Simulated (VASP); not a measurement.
A run of VASP 6.6.1 is set up as follows.

INCAR

```
ALGO     = Normal         # electronic algorithm
EDIFF    = 1E-6           # SCF threshold, eV
ENCUT    = 520            # plane-wave cutoff, eV
GGA      = PE             # functional
ISIF     = 2              # what is computed and relaxed
ISMEAR   = 0              # smearing method
LASPH    = True           # aspherical terms in the spheres
LCHARG   = False          # write CHGCAR
LREAL    = False          # projectors in reciprocal space
LWAVE    = False          # write WAVECAR
NBANDS   = 18             # bands
NELM     = 100            # most SCF steps
PREC     = Accurate       # precision mode
SIGMA    = 0.15           # smearing width, eV
```

Contents of KPOINTS:

```
k-points
0
Gamma
  12 12 12
```

POSCAR

```
BiTe
1.0
    2.4227077728      1.3987509848      3.1680138165
   -2.4227077728      1.3987509848      3.1680138165
    0.0000000000     -2.7975019696      3.1680138165
Bi Te
1 1
Direct
    0.5000000000      0.5000000000      0.5000000000
    0.0000000000      0.0000000000      0.0000000000
```

Potentials or basis: VASP PAW PBE potentials, release 64 (Bi_d, Te).

Command:

```sh
$ cat potpaw_PBE.64/Bi_d/POTCAR potpaw_PBE.64/Te/POTCAR > POTCAR
$ mpirun -np 1 vasp_std > vasp.out
```

(1) Predict the pressure.

(2) Estimate the band gap on the k mesh.

Answers

(1) 1.8 GPa.

(2) zero (an odd number of electrons rules out a gap without spin polarisation).

Caveat: the cell differs from its parent crystal (strain -0.0450 x Voigt [0, 0, 1, 0, 0, 0]); spin-orbit coupling is left out, which moves the levels of the heavy elements; an odd number of electrons without spin polarisation forces a metal; a magnetic or distorted state may lie lower.

Time and hardware: the PBE single point behind this (2 atoms in its input) took 60 s of wall time on one MPI rank of Intel Xeon 6975P-C (Granite Rapids). The host was shared, so the time is rough.
